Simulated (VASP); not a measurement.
Crystal: AlPt.

```
Al Pt
1.0
     3.09155    0.00000    0.00000
     0.00000    3.09155    0.00000
     0.00000    0.00000    3.09155
Al Pt
1 1
Direct
  0.00000 0.00000 0.00000
  0.50000 0.50000 0.50000
```

- Program: VASP 6.6.1
- Task: relaxation of cell and atoms
- Functional: PBEsol
- Dispersion: D3(BJ)
- Potentials or basis: VASP PAW PBE potentials, release 64 (Al, Pt)
- Cutoff: 500 eV
- k mesh: 13 × 13 × 13
- Occupations: methfessel-paxton, width 0.15 eV
- Spin: no spin polarisation

At the start: pressure -11.7 GPa; volume 14.77 Å³/atom.

Task: Where does the relaxation end?

Result: Over 4 steps the energy falls by 33.9 meV/atom and the volume is 13.90 Å³/atom (-5.9 %); space group Pm-3m (No. 221, to 0.1 Å) before and after.

The path:
| step | energy change (eV) | largest force (eV/Å) | pressure (GPa) | volume (Å³) |
| --- | --- | --- | --- | --- |
| 1 | 0.0000 | 0.0000 | -11.69 | 29.55 |
| 2 | 0.1377 | 0.0000 | 27.49 | 25.17 |
| 3 | -0.0677 | 0.0000 | -0.38 | 27.85 |
| 4 | -0.0677 | 0.0000 | -0.05 | 27.81 |

Final structure:
```
Al Pt
1.0
     3.02953    0.00000    0.00000
     0.00000    3.02953    0.00000
     0.00000    0.00000    3.02953
Al Pt
1 1
Direct
  0.00000 0.00000 0.00000
  0.50000 0.50000 0.50000
```

Caveat: the PAW data sets were made with another functional, which shifts forces and pressure a little.

The PBEsol+D3(BJ) cell relaxation behind this (2 atoms in its input) took 33 s of wall time on one MPI rank of Intel Xeon 8481C. Command: `mpirun -np 1 vasp_std > vasp.out`. The host was shared, so the time is rough.
